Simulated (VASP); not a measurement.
## Al3Cu2: single point with PBE

Al3Cu2:

```xyz
10
Lattice="2.7633 0.0000 0.0000 -1.3816 2.3931 0.0000 0.0000 0.0000 21.9012" Properties=species:S:1:pos:R:3 pbc="T T T"
Al    1.3816    0.7977   15.3309
Al    1.3816    0.7977   19.7111
Al    1.3816    0.7977    2.1901
Al    1.3816    0.7977    6.5704
Al    1.3816    0.7977   10.9506
Al    0.0000    1.5954    0.0000
Cu    0.0000    1.5954   13.1407
Cu    0.0000    1.5954   17.5210
Cu    0.0000    1.5954    4.3802
Cu    0.0000    1.5954    8.7605
```

```
Program             : VASP 6.6.1
Task                : single point
Functional          : PBE
Potentials or basis : VASP PAW PBE potentials, release 64 (Al, Cu)
Cutoff              : 520 eV
k mesh              : 6 × 6 × 1
Occupations         : gaussian, width 0.1 eV
Spin                : no spin polarisation
```

- Pressure: -1.2 GPa
- Largest force: 0.837 eV/Å
- Band gap on the k mesh: zero (band 31 reaches 8.24 eV, above the bottom of band 32 at 7.46 eV)

Forces on the atoms (eV/Å):
```
Al   0.000  0.000 -0.008
Al   0.000  0.000 -0.837
Al   0.000  0.000  0.837
Al   0.000  0.000  0.008
Al   0.000  0.000  0.000
Al   0.000  0.000  0.000
Cu   0.000  0.000 -0.020
Cu   0.000  0.000 -0.125
Cu   0.000  0.000  0.125
Cu   0.000  0.000  0.020
```

Stress tensor (GPa, compression positive):
```
 2.07  0.00  0.00
 0.00  2.07  0.00
 0.00  0.00 -7.76
```

Levels at points of the mesh, in eV from the Fermi level:
```
           k point  band 29  band 30  band 31  band 32  band 33  band 34
(0.00, 0.00, 0.00)    -2.80    -2.80    -1.21     1.03     1.39     4.70
(0.50, 0.00, 0.00)    -1.83    -1.57    -0.87    -0.52    -0.23     1.04
```

Run time: 90 s on 1 thread of AMD EPYC 7R13 Processor (Zen 3), on a shared host, peak memory 0.27 GiB.

Caveat: the k points lie up to 0.44 Å⁻¹ apart.
